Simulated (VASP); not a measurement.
**NbAl2F3: single point with PBE**

NbAl2F3:

```
Al Nb F
1.0
    -2.60879    2.60879    3.62663
     2.60879   -2.60879    3.62663
     2.60879    2.60879   -3.62663
Al Nb F
2 1 3
Direct
  0.75000 0.25000 0.50000
  0.25000 0.75000 0.50000
  0.00000 0.00000 0.00000
  0.20136 0.20136 0.00000
  0.79864 0.79864 0.00000
  0.50000 0.50000 0.00000
```

The cell was generated, and may not be a known phase.

* Program: VASP 6.6.1
* Task: single point
* Functional: PBE
* Potentials or basis: VASP PAW PBE potentials, release 64 (Al, Nb_sv, F)
* Cutoff: 520 eV
* k mesh: 6 × 6 × 6
* Occupations: gaussian, width 0.1 eV
* Spin: no spin polarisation
* Dipole correction: no
* Further INCAR settings: ALGO = Normal; EDIFF = 1e-06; NBANDS = 29

* Pressure: 65.3 GPa
* Largest force: 36.766 eV/Å
* Band gap on the k mesh: zero (bands 20 and 21 overlap by 0.76 eV)

Forces on the atoms (eV/Å):
```
Al    0.000   0.000   0.000
Al    0.000   0.000   0.000
Nb    0.000   0.000   0.000
F     0.000   0.000  36.766
F     0.000   0.000 -36.766
F     0.000   0.000   0.000
```

Stress tensor (GPa, compression positive):
```
  6.87   0.00   0.00
  0.00   6.87   0.00
  0.00   0.00 182.19
```

Levels at points of the mesh, in eV from the Fermi level:
```tsv
k point	band 18	band 19	band 20	band 21	band 22	band 23
(0.00, 0.00, 0.00)	-1.75	-1.57	-0.19	2.09	2.09	3.74
(0.50, 0.00, 0.00)	-2.11	-0.69	0.11	1.05	1.20	1.78
(0.50, 0.50, 0.00)	-1.84	-1.54	-0.38	-0.05	0.24	0.80
(0.50, 0.50, 0.50)	-2.86	-1.45	0.39	1.21	1.21	2.29
```

Run time: 3.6 min on 1 thread of Oxide Virtual Turin-like Processor, on a shared host, peak memory 0.25 GiB.

Caveat: the stress differs along the axes, from 7 to 182 GPa; forces of over 1 eV/Å act on the atoms, so gaps and moduli don't describe the material at rest.
